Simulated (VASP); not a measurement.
# BaErO4 (F-43m) in VASP: notebook

Runs on BaErO4. Level: PBE. Tasks: single point, relaxation of cell and atoms.

Everything below comes from runs of VASP 6.6.1. Logs are shortened: lines on timing, memory, paths and dates and some standing lists are left out, and cuts for length are marked.

### Step 1. The cell of the first run

It takes space group F-43m (No. 216, cubic). The conventional cell has a = 6.725 Å, b = 6.725 Å, c = 6.725 Å, α = 90.00°, β = 90.00°, γ = 90.00°. Ba (site symmetry -43m) has 12 O at 2.79 Å and 4 Er at 2.91 Å within 3.7 Å. Er (site symmetry -43m) has 12 O at 2.78 Å and 4 Ba at 2.91 Å within 3.7 Å. Within 3.1 Å of O (site symmetry 3m) lie 6 O at 2.35 to 2.41 Å and 3 Er at 2.78 Å and 3 Ba at 2.79 Å.

The cell was built from a structure type or drawn by symmetry, and may not be a known phase.

### Step 2. Single point, PBE

Input file INCAR:

```
SYSTEM = BaErO4
PREC     = Accurate       ! precision mode
ENCUT    = 600            ! plane-wave cutoff, eV
EDIFF    = 1E-6           ! SCF threshold, eV
ISMEAR   = 0              ! smearing method
SIGMA    = 0.1            ! smearing width, eV
LREAL    = .False.        ! projectors in reciprocal space
LASPH    = .True.         ! aspherical terms in the spheres
NELM     = 200            ! most SCF steps
ALGO     = Normal         ! electronic algorithm
ISIF     = 2              ! what is computed and relaxed
LWAVE    = .False.        ! write WAVECAR
LCHARG   = .True.         ! write CHGCAR
GGA      = PE             ! functional
LELF     = .True.         ! ELF
LVHAR    = .True.       
NBANDS   = 30             ! bands
GGA_COMPAT= .False.      
LMAXMIX  = 6              ! l up to which the mixer works
```

Input file KPOINTS:

```
Automatic mesh
0
Gamma
  10 10 10
  0 0 0
```

Input file POSCAR:

```
BaErO4
1.0
    0.0000000000      3.3623043752      3.3623043752
    3.3623043752      0.0000000000      3.3623043752
    3.3623043752      3.3623043752      0.0000000000
Ba Er O
1 1 4
Direct
    0.7500000000      0.7500000000      0.7500000000
    0.0000000000      0.0000000000      0.0000000000
    0.3734178842      0.3734178842      0.3734178842
    0.8797463473      0.3734178842      0.3734178842
    0.3734178842      0.8797463473      0.3734178842
    0.3734178842      0.3734178842      0.8797463473
```

Potentials or basis: VASP PAW PBE potentials, release 64 (Ba_sv, Er_3, O), 4f in core.

Command:

```console
cat potpaw_PBE.64/Ba_sv/POTCAR potpaw_PBE.64/Er_3/POTCAR potpaw_PBE.64/O/POTCAR > POTCAR
mpirun -np 1 vasp_std > vasp.out
```

OUTCAR:

```text
SYSTEM = BaErO4
   PREC = Accurate
   ENCUT = 600
   EDIFF = 1E-6
   ISMEAR = 0
   LREAL = .False.
   LASPH = .True.
   NELM = 200
   ISIF = 2
   GGA = PE

 ion  position               nearest neighbor table
   1  0.750  0.750  0.750-   5 2.79   6 2.79   4 2.79   6 2.79   4 2.79   5 2.79   3 2.79   3 2.79
                             3 2.79   4 2.79   5 2.79   6 2.79   2 2.91   2 2.91   2 2.91   2 2.91
   2  0.000  0.000  0.000-   4 2.78   5 2.78   6 2.78   3 2.78   3 2.78   3 2.78   4 2.78   4 2.78
                             6 2.78   5 2.78   5 2.78   6 2.78   1 2.91   1 2.91   1 2.91   1 2.91
   3  0.373  0.373  0.373-   2 2.78   2 2.78   2 2.78   1 2.79   1 2.79   1 2.79
   4  0.880  0.373  0.373-   2 2.78   2 2.78   2 2.78   1 2.79   1 2.79   1 2.79
   5  0.373  0.880  0.373-   2 2.78   2 2.78   2 2.78   1 2.79   1 2.79   1 2.79
   6  0.373  0.373  0.880-   2 2.78   2 2.78   2 2.78   1 2.79   1 2.79   1 2.79

  LATTYP: Found a face centered cubic cell.
 ALAT       =     6.7246087504

  Lattice vectors:

 A1 = (   0.0000000000,   3.3623043752,   3.3623043752)
 A2 = (   3.3623043752,   0.0000000000,   3.3623043752)
 A3 = (   3.3623043752,   3.3623043752,   0.0000000000)

Analysis of symmetry for initial positions (statically):
=====================================================================
 Subroutine PRICEL returns:
 Original cell was already a primitive cell.

 Routine SETGRP: Setting up the symmetry group for a
 face centered cubic supercell.

 Subroutine GETGRP returns: Found 24 space group operations
 (whereof 24 operations were pure point group operations)
 out of a pool of 48 trial point group operations.

The static configuration has the point symmetry T_d .

Analysis of symmetry for dynamics (positions and initial velocities):
=====================================================================
 Subroutine PRICEL returns:
 Original cell was already a primitive cell.

 Routine SETGRP: Setting up the symmetry group for a
 face centered cubic supercell.

 Subroutine GETGRP returns: Found 24 space group operations
 (whereof 24 operations were pure point group operations)
 out of a pool of 48 trial point group operations.

The dynamic configuration has the point symmetry T_d .

 Subroutine INISYM returns: Found 24 space group operations
 (whereof 24 operations are pure point group operations),
 and found     1 'primitive' translations

----------------------------------------------------------------------------------------

                                     Primitive cell

  volume of cell :      76.0223

  direct lattice vectors                    reciprocal lattice vectors
     0.000000000  3.362304375  3.362304375    -0.148707536  0.148707536  0.148707536
     3.362304375  0.000000000  3.362304375     0.148707536 -0.148707536  0.148707536
     3.362304375  3.362304375  0.000000000     0.148707536  0.148707536 -0.148707536

  length of vectors
     4.755016448  4.755016448  4.755016448     0.257569008  0.257569008  0.257569008

  position of ions in fractional coordinates (direct lattice)
     0.750000000  0.750000000  0.750000000
     0.000000000  0.000000000  0.000000000
     0.373417884  0.373417884  0.373417884
     0.879746347  0.373417884  0.373417884
     0.373417884  0.879746347  0.373417884
     0.373417884  0.373417884  0.879746347

  ion indices of the primitive-cell ions
   primitive index   ion index
                 1           1
                 2           2
                 3           3
                 4           4
                 5           5
                 6           6

----------------------------------------------------------------------------------------

 KPOINTS: Automatic mesh

Automatic generation of k-mesh.
 Grid dimensions read from file:
 generate k-points for:   10   10   10

 Generating k-lattice:

  Cartesian coordinates                     Fractional coordinates (reciprocal lattice)
    -0.014870754  0.014870754  0.014870754     0.100000000  0.000000000  0.000000000
     0.014870754 -0.014870754  0.014870754     0.000000000  0.100000000  0.000000000
     0.014870754  0.014870754 -0.014870754     0.000000000  0.000000000  0.100000000

  Length of vectors
     0.025756901  0.025756901  0.025756901

  Shift w.r.t. Gamma in fractional coordinates (k-lattice)
     0.000000000  0.000000000  0.000000000

 Subroutine IBZKPT returns following result:
 ===========================================

 Found     47 irreducible k-points:

 Following reciprocal coordinates:
            Coordinates               Weight
  0.000000  0.000000  0.000000      1.000000
  0.100000  0.000000  0.000000      8.000000
  0.200000  0.000000  0.000000      8.000000
  0.300000  0.000000  0.000000      8.000000
  0.400000  0.000000  0.000000      8.000000
  0.500000  0.000000  0.000000      4.000000
[... 16 lines left out ...]
  0.300000  0.300000  0.000000      6.000000
  0.400000  0.300000  0.000000     24.000000
 [... further k-points ...]
   k-points           NKPTS =     47   k-points in BZ     NKDIM =     47   number of bands    NBANDS=     30
   number of dos      NEDOS =    301   number of ions     NIONS =      6
   total plane-waves  NPLWV =  64000
   dimension x,y,z NGX =    40 NGY =   40 NGZ =   40
   dimension x,y,z NGXF=    80 NGYF=   80 NGZF=   80
   ions per type =               1   1   4
   NGX,Y,Z   is equivalent  to a cutoff of  13.98, 13.98, 13.98 a.u.
   NGXF,Y,Z  is equivalent  to a cutoff of  27.97, 27.97, 27.97 a.u.
 SYSTEM =  BaErO4
   PREC   = accura    normal or accurate (medium, high low for compatibility)
   ISTART =      0    job   : 0-new  1-cont  2-samecut
   ICHARG =      2    charge: 1-file 2-atom 10-const
   ISPIN  =      1    spin polarized calculation?
   LNONCOLLINEAR =      F non collinear calculations
   LSORBIT =      F    spin-orbit coupling
   LASPH  =      T    aspherical Exc in radial PAW
   ENCUT  =  600.0 eV  44.10 Ry    6.64 a.u.   9.50  9.50  9.50*2*pi/ulx,y,z
   NELM   =    200;   NELMIN=  2; NELMDL= -5     # of ELM steps
   EDIFF  = 0.1E-05   stopping-criterion for ELM
   LREAL  =      F    real-space projection
   EDIFFG = 0.1E-04   stopping-criterion for IOM
   NSW    =      0    number of steps for IOM
   IBRION =     -1    ionic relax: 0-MD 1-quasi-New 2-CG
   NFREE  =      0    steps in history (QN), initial steepest desc. (CG)
   ISIF   =      2    stress and relaxation
   ISYM   =      2    0-nonsym 1-usesym 2-fastsym
   POTIM  = 0.5000    time-step for ionic-motion
   TEBEG  =    0.0;   TEEND  =   0.0 temperature during run
   PSTRESS=    0.0 pullay stress
   NELECT =      43.0000    total number of electrons
   NUPDOWN=      -1.0000    fix difference up-down
   EMIN   =  10.00;   EMAX   =-10.00  energy-range for DOS
   EFERMI =   0.00;   METHOD = LEGACY
   ISMEAR =     0;   SIGMA  =   0.10  broadening in eV -4-tet -1-fermi 0-gaus
   EFERMI_NEDOS =   21; number of points for ismear=-14 and -15
   IALGO  =     38    algorithm
   IMIX   =      4    mixing-type and parameters
     AMIX     =   0.40;   BMIX     =  1.00
     AMIX_MAG =   1.60;   BMIX_MAG =  1.00
  volume/ion in A,a.u.               =      12.67        85.50
  Fermi-wavevector in a.u.,A,eV,Ry     =   1.353892  2.558485 24.939792  1.833023
  Thomas-Fermi vector in A             =   2.481109
   LORBIT       =      0    0 simple, 1 ext, 2 COOP (PROOUT), +10 PAW based schemes
   GGA     = PE    functional components
   LHFCALC =     F    Hartree Fock is set to
   AEXX    =    0.0000 exact exchange contribution
   IVDW    =     0    specifies the selected vdW correction
   LEPSILON=     F    determine dielectric tensor
   LRPA    =     F    only Hartree local field effects (RPA)
 non-spin polarized calculation
 Gauss-broadening in eV      SIGMA  =   0.10
  energy-cutoff  :      600.00
  volume of cell :       76.02
 maximum number of plane-waves:      2637
 NGX is ok and might be reduce to    40
   NGX = 19   NGY = 19   NGZ = 19

 number of electron      42.9999996 magnetization

 Free energy of the ion-electron system (eV)
  ---------------------------------------------------
  ext. energy  EPLUGINS =         0.00000000
  ---------------------------------------------------
  free energy    TOTEN  =       -29.33373335 eV

  energy without entropy =      -29.30579700  energy(sigma->0) =      -29.31976518

 E-fermi :   4.7717     XC(G=0): -11.5514

 val. band max:        4.7600351050   @ k =  -0.3000   0.2000   0.0000
 cond. band min:       4.7962874533   @ k =  -0.4000   0.5000   0.1000
 fundamental gap:      0.0362523483
 Fermi energy:         4.7716767088

 k-point     1 :       0.0000    0.0000    0.0000
  band No.  band energies     occupation
      1     -23.1151      2.00000
      2     -21.7876      2.00000
      3     -21.7876      2.00000
      4     -21.7876      2.00000
      5     -14.1173      2.00000
      6     -11.8231      2.00000
[... 22 lines left out ...]
     29       8.6308      0.00000
     30      12.0267      0.00000

 k-point     2 :       0.1000    0.0000    0.0000
  band No.  band energies     occupation
      1     -23.1383      2.00000
      2     -21.7887      2.00000
      3     -21.7887      2.00000
      4     -21.7582      2.00000
      5     -14.1127      2.00000
      6     -11.8958      2.00000
[... 22 lines left out ...]
     29       8.6017      0.00000
     30      11.6601      0.00000

 k-point     3 :       0.2000    0.0000    0.0000
  band No.  band energies     occupation
      1     -23.1943      2.00000
      2     -21.7914      2.00000
      3     -21.7914      2.00000
      4     -21.6869      2.00000
      5     -14.0910      2.00000
      6     -12.0768      2.00000
[... 682 lines left out ...]
     29       9.2210      0.00000
     30      10.8369      0.00000

 k-point    24 :       0.4000    0.3000    0.0000
  band No.  band energies     occupation
      1     -23.3256      2.00000
      2     -21.8162      2.00000
      3     -21.8116      2.00000
      4     -21.4857      2.00000
      5     -13.8287      2.00000
      6     -12.7337      2.00000
[... 22 lines left out ...]
     29       9.0868      0.00000
     30      10.6734      0.00000

 [... further k-points ...]

------------------------ aborting loop because EDIFF is reached ----------------------------------------

  FORCE on cell =-STRESS in cart. coord.  units (eV):
  Direction    XX          YY          ZZ          XY          YZ          ZX
  --------------------------------------------------------------------------------------
  -------------------------------------------------------------------------------------
  Total        0.8749353      0.8749353      0.8749353      0.0000000      0.0000000     -0.0000000
  in kB       18.4393432     18.4393432     18.4393432      0.0000000      0.0000000     -0.0000000
  external PRESSURE =      18.4393432 kB  Pullay stress =       0.0000000 kB

 VOLUME and BASIS-vectors are now :
 -----------------------------------------------------------------------------
  energy-cutoff  :      600.00
  volume of cell :       76.02
      direct lattice vectors                 reciprocal lattice vectors
     0.000000000  3.362304375  3.362304375    -0.148707536  0.148707536  0.148707536
     3.362304375  0.000000000  3.362304375     0.148707536 -0.148707536  0.148707536
     3.362304375  3.362304375  0.000000000     0.148707536  0.148707536 -0.148707536

 POSITION                                       TOTAL-FORCE (eV/Angst)
 -----------------------------------------------------------------------------------
      5.04346      5.04346      5.04346         0.000000      0.000000      0.000000
      0.00000      0.00000      0.00000         0.000000      0.000000      0.000000
      2.51109      2.51109      2.51109        -0.021518     -0.021518     -0.021518
      2.51109      4.21352      4.21352        -0.021518      0.021518      0.021518
      4.21352      2.51109      4.21352         0.021518     -0.021518      0.021518
      4.21352      4.21352      2.51109         0.021518      0.021518     -0.021518
 -----------------------------------------------------------------------------------
    total drift:                                0.000000      0.000000      0.000000

  FREE ENERGIE OF THE ION-ELECTRON SYSTEM (eV)
  ---------------------------------------------------
  free  energy   TOTEN  =       -29.3337333475 eV

  energy  without entropy=      -29.3057970040  energy(sigma->0) =      -29.31976518
```

Wall time 70 s (1 thread of Intel Xeon 6975P-C (Granite Rapids), shared host); peak memory 0.32 GiB.

What came out:

| Item | Value |
| --- | --- |
| Free energy | -29.3337 eV |
| Pressure | 1.8 GPa |
| Largest force | 0.037 eV/Å |
| Band gap on the k mesh | zero (an odd number of electrons rules out a gap without spin polarisation) |

Forces in eV/Å, atoms in the order of the input:
```
Ba   0.000  0.000  0.000
Er   0.000  0.000  0.000
O   -0.022 -0.022 -0.022
O   -0.022  0.022  0.022
O    0.022 -0.022  0.022
O    0.022  0.022 -0.022
```

Caveat: spin-orbit coupling is left out, which moves the levels of the heavy elements; the 4f electrons are frozen in the core, so they carry no moment and show no levels; an odd number of electrons without spin polarisation forces a metal; a magnetic or distorted state may lie lower; the run has no spin polarisation.

### Step 3. Relaxation of cell and atoms, PBE

This run uses another cell than the first one, of 12.71 Å³/atom.

Input file INCAR:

```
SYSTEM = BaErO4
PREC     = Accurate       ! precision mode
ENCUT    = 600            ! plane-wave cutoff, eV
EDIFF    = 1E-7           ! SCF threshold, eV
ISMEAR   = 0              ! smearing method
SIGMA    = 0.1            ! smearing width, eV
LREAL    = .False.        ! projectors in reciprocal space
LASPH    = .True.         ! aspherical terms in the spheres
NELM     = 200            ! most SCF steps
ALGO     = Normal         ! electronic algorithm
ISIF     = 3              ! what is computed and relaxed
LWAVE    = .False.        ! write WAVECAR
LCHARG   = .False.        ! write CHGCAR
GGA      = PE             ! functional
IBRION   = 2              ! ionic algorithm
NSW      = 100            ! ionic steps
EDIFFG   = -0.01          ! ionic threshold
GGA_COMPAT= .False.      
NELMIN   = 4            
LMAXMIX  = 6              ! l up to which the mixer works
```

Input file KPOINTS:

```
regular mesh
0
Gamma
  10 10 10
  0 0 0
```

Input file POSCAR:

```
BaErO4
1.0
    0.0000000000      3.3654962179      3.3654962179
    3.3654962179      0.0000000000      3.3654962179
    3.3654962179      3.3654962179      0.0000000000
Ba Er O
1 1 4
Direct
    0.7500000000      0.7500000000      0.7500000000
    0.0000000000      0.0000000000      0.0000000000
    0.3732370574      0.3732370574      0.3732370574
    0.8802888278      0.3732370574      0.3732370574
    0.3732370574      0.8802888278      0.3732370574
    0.3732370574      0.3732370574      0.8802888278
```

Potentials or basis: VASP PAW PBE potentials, release 64 (Ba_sv, Er_3, O), 4f in core.

Command:

```console
cat potpaw_PBE.64/Ba_sv/POTCAR potpaw_PBE.64/Er_3/POTCAR potpaw_PBE.64/O/POTCAR > POTCAR
mpirun -np 1 vasp_std > vasp.out
```

Wall time 2.3 min (1 thread of Intel Xeon 6975P-C (Granite Rapids), shared host); peak memory 0.32 GiB.

The run converged. Its results:

```yaml
Free_energy: -29.3411 eV
Relaxed_volume: 12.87 Å³/atom
Relaxed_cell: a = 4.780 Å, b = 4.780 Å, c = 4.780 Å, α = 60.00°, β = 60.00°, γ = 60.00°
Space_group_after_relaxing_to_0.1_Å: F-43m (No. 216)
Energy_gained_by_relaxing: 0.8 meV/atom
Ionic_steps: 3
Pressure_after_relaxing: 0.0 GPa
Band_gap_on_the_k_mesh: zero (an odd number of electrons rules out a gap without spin polarisation)
```

Step by step:
| step | energy change (eV) | largest force (eV/Å) | pressure (GPa) | volume (Å³) |
| --- | --- | --- | --- | --- |
| 1 | 0.0000 | 0.0021 | 1.50 | 76.24 |
| 2 | -0.0041 | 0.0016 | -0.46 | 77.56 |
| 3 | -0.0046 | 0.0008 | 0.00 | 77.24 |

Final structure:
```xyz
6
Lattice="0.0000 3.3801 3.3801 3.3801 0.0000 3.3801 3.3801 3.3801 0.0000" Properties=species:S:1:pos:R:3 pbc="T T T"
Ba    5.0701    5.0701    5.0701
Er    0.0000    0.0000    0.0000
O     2.5232    2.5232    2.5232
O     2.5232    4.2370    4.2370
O     4.2370    2.5232    4.2370
O     4.2370    4.2370    2.5232
```

Levels at points of the mesh, in eV from the Fermi level:
| k point | band 17 | band 18 | band 19 | band 20 | band 21 | band 22 | band 23 | band 24 | band 25 |
| --- | --- | --- | --- | --- | --- | --- | --- | --- | --- |
| (0.00, 0.00, 0.00) | -4.44 | -0.63 | -0.63 | -0.63 | 0.48 | 0.48 | 0.48 | 2.32 | 2.32 |
| (0.50, 0.00, 0.00) | -3.16 | -2.45 | -2.45 | -1.94 | -0.59 | 0.24 | 0.24 | 1.15 | 2.71 |
| (0.50, 0.50, 0.00) | -2.96 | -2.65 | -2.36 | -2.24 | -2.24 | 0.16 | 0.16 | 1.71 | 1.71 |

Caveat: spin-orbit coupling is left out, which moves the levels of the heavy elements; the 4f electrons are frozen in the core, so they carry no moment and show no levels; an odd number of electrons without spin polarisation forces a metal; a magnetic or distorted state may lie lower; the run has no spin polarisation.
